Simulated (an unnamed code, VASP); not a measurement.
# Two plane-wave programs on MoS2

```
Mo S
1.0
     3.17241    0.00000    0.00000
    -1.58620    2.74739    0.00000
     0.00000    0.00000   43.38004
Mo S
2 4
Direct
  0.33333 0.66667 0.25088
  0.66667 0.33333 0.39457
  0.66667 0.33333 0.28676
  0.66667 0.33333 0.21503
  0.33333 0.66667 0.43043
  0.33333 0.66667 0.35870
```

Alike in both runs: task single point; functional r2SCAN; k mesh 6 × 6 × 1; no spin polarisation.

```csv
,VASP,unnamed code
version,VASP 6.6.1,unnamed code
potentials or method,"VASP PAW PBE potentials, release 64 (Mo_sv, S)","plane waves, PAW"
plane-wave cutoff (eV),440,500
occupations,"gaussian, width 0.01 eV",fixed
valence electrons in the cell,52,52
```

|  | VASP | unnamed code | unnamed code less VASP |
| --- | --- | --- | --- |
| gap on the k mesh at the Fermi level (eV) | 1.33 | 1.32 | -0.018 |

VASP's potentials were made for PBE, not for r2SCAN.

How long it took:

|  | VASP | unnamed code |
| --- | --- | --- |
| wall time | not given | 48 s |
| run on | 1 core | 4 threads |
| processor | AMD EPYC 7R13 | Intel Xeon Platinum 8488C (Sapphire Rapids) |
| launch command | `mpirun -np 1 vasp_std > vasp.out` | `dft run input.yaml --threads 4 --pin off --max-ram 5529MiB --backend cpu --events-out ev --progress --plain --runs-dir out` |

Each run was timed once on a shared host, so it is rough. A time includes anything else that the run computed. The unnamed code was a development build. These times show the scale of the cost.
